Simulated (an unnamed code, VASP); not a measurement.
## Li in VASP and in the unnamed code

```
Li
1.0
     0.00000    2.20200    2.20200
     2.20200    0.00000    2.20200
     2.20200    2.20200    0.00000
Li
1
Direct
  0.00000 0.00000 0.00000
```

Alike in both runs: task single point; functional r2SCAN0; k mesh 7 × 7 × 7; no spin polarisation.

```csv
,VASP,unnamed code
version,VASP 6.6.1,unnamed code
potentials or method,"VASP PAW PBE potentials, release 64 (Li_sv)",unnamed-code PAW
plane-wave cutoff (eV),720,500
occupations,"methfessel-paxton of order 1, width 0.025 eV","cold, width 0.025 eV"
valence electrons in the cell,3,3
```

```tsv
	VASP	unnamed code	unnamed code less VASP
gap on the k mesh at the Fermi level (eV)	none	none	-
pressure (GPa)	-0.5	-0.1	+0.39
```

VASP's potentials were made for PBE, not for r2SCAN0. A gap of «none» marks a metal or a gap that the smearing closes.

How long it took:

- unnamed code: 13 s of wall time on 1 thread of an Arm Neoverse V2, started by `dft run input.yaml --threads 1 --pin off --max-ram 2560MiB --backend cpu --events-out ev --progress --plain --runs-dir out`.

Each run was timed once on a host shared with other jobs, which can slow it. A run may also have computed things that aren't shown. The unnamed code was a development build. These times show the scale of the cost.
